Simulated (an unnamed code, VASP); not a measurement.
## InSe: VASP beside the unnamed code

INCAR

```
  PREC = Accurate
  ENCUT = 520
  EDIFF = 1E-6
  ISMEAR = 0
  SIGMA = 0.05
  LREAL = False
  LASPH = True
  NELM = 60
  ALGO = Normal
  ISIF = 2
  LWAVE = False
  LCHARG = True
  GGA = PE
  LELF = True
  LVHAR = True
  NBANDS = 27
```

Contents of KPOINTS:

```
regular mesh
0
Gamma
  8 8 6
```

POSCAR

```
InSe
1.0
    5.7418854575     -2.0623790766     -0.1306417848
    5.7418854575      2.0623790766     -0.1306417848
   -1.6623467844      0.0000000000      5.4603689881
In Se
2 2
Direct
    0.8973344625      0.8668763649      0.0235225039
    0.1026655375      0.1331236351      0.9764774961
    0.6857531672      0.6270830607      0.7001519050
    0.3142468328      0.3729169393      0.2998480950
```

Input for the unnamed code:

```yaml
crystal:
  lattice:
    - [5.7418854575, -2.0623790766, -0.1306417848]
    - [5.7418854575, 2.0623790766, -0.1306417848]
    - [-1.6623467844, 0.0, 5.4603689881]
  atoms:
    - { symbol: In, position: [0.8973344625, 0.8668763649, 0.0235225039] }
    - { symbol: In, position: [0.1026655375, 0.1331236351, 0.9764774961] }
    - { symbol: Se, position: [0.6857531672, 0.6270830607, 0.700151905] }
    - { symbol: Se, position: [0.3142468328, 0.3729169393, 0.299848095] }
basis:
  ecutwfc: 420
kpoints:
  mp_grid: { grid: [8, 8, 6] }
hamiltonian:
  xc: pbe
  pseudopotentials: { kind: paw, paw: { folder: soft_1 } }
scf:
  occupations: { method: gaussian, width: 0.05 }
output:
  forces: true
  stress: true
  eigenvalues: true
```

Change from the starting cell: mode 4 frozen in at -0.162 Å and mode 10 at -0.121 Å (largest displacements).

Alike in both runs: task single point; functional PBE; k mesh 8 × 8 × 6; occupations gaussian, width 0.05 eV; no spin polarisation.

```csv
,VASP,unnamed code
version,VASP 6.6.1,unnamed code
potentials or method,"VASP PAW PBE potentials, release 64 (In_d, Se)","scalar-relativistic, plane waves, PAW"
plane-wave cutoff (eV),520,420
valence electrons in the cell,38,58
```

|  | VASP | unnamed code | unnamed code less VASP |
| --- | --- | --- | --- |
| gap on the k mesh at the Fermi level (eV) | 1.08 | 1.09 | +0.006 |
| least direct gap on the mesh (eV) | 1.20 | 1.20 | +0.005 |
| pressure (GPa) | 1.1 | 1.1 | -0.03 |
| traceless stress, the component that is largest in VASP (GPa) | -3.07 | -3.06 | +0.013 |
| rms of the force components (eV/Å) | 0.448 | 0.444 | -0.0039 |

Atom by atom the forces differ by 0.009 eV/Å (rms over components). VASP's potentials hold 38 valence electrons a cell and the unnamed code's 58, so a difference there can come from the potentials and not from the codes.

Time and hardware:

- unnamed code: 45 s of wall time on 2 threads of an Arm Neoverse N1, started by `dft run input.yaml --threads 2 --pin off --max-ram 4096MiB --backend cpu --events-out ev --progress --plain --runs-dir out`.

Each run was timed once on a host shared with other jobs, which can slow it. A run may also have computed things that aren't shown. The unnamed code was a development build. These times show the scale of the cost.
